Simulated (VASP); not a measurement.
Runs of VASP 6.6.1 on YS. The structure is that of space group Fm-3m (No. 225), or close to it. The cells are those of the table. 

```tsv
cell	gap on the mesh (eV)	pressure (GPa)
a = 3.822 Å, angles 60.0°, 2 atoms	none	3.3
a = 3.782 Å, angles 60.0°, 2 atoms	none	7.2
a = 3.741 Å, angles 60.0°, 2 atoms	none	11.9
a = 3.973 Å, angles 60.0°, 2 atoms	none	(a)
```

Alike in all rows: task single point; level PBEsol; potentials or basis VASP PAW PBE potentials, release 64 (Y_sv, S); no spin polarisation; k mesh 14 × 14 × 14; cutoff (eV) 500; smearing gaussian 0.1 eV.

Fill in the values left out.

(a) -7.4.

Caveats: the PAW data sets were made with another functional, which shifts forces and pressure a little; an odd number of electrons without spin polarisation forces a metal; a magnetic or distorted state may lie lower; the cell stands under pressure (at least some runs); the cell stands under tension (at least some runs).

A k mesh can miss the band edges, and the runs leave out spin-orbit coupling on Y.

A gap of «none» marks levels without a gap at the run's occupations.

Timing: 4 timed runs behind this (PBEsol single point; inputs of 2 atoms) took 35 to 60 s of wall time each, on one MPI rank of Intel Xeon (Emerald Rapids) or Intel Xeon 8481C. Launch command: `mpirun -np 1 vasp_std > vasp.out`. The hosts were shared, so the times are rough.
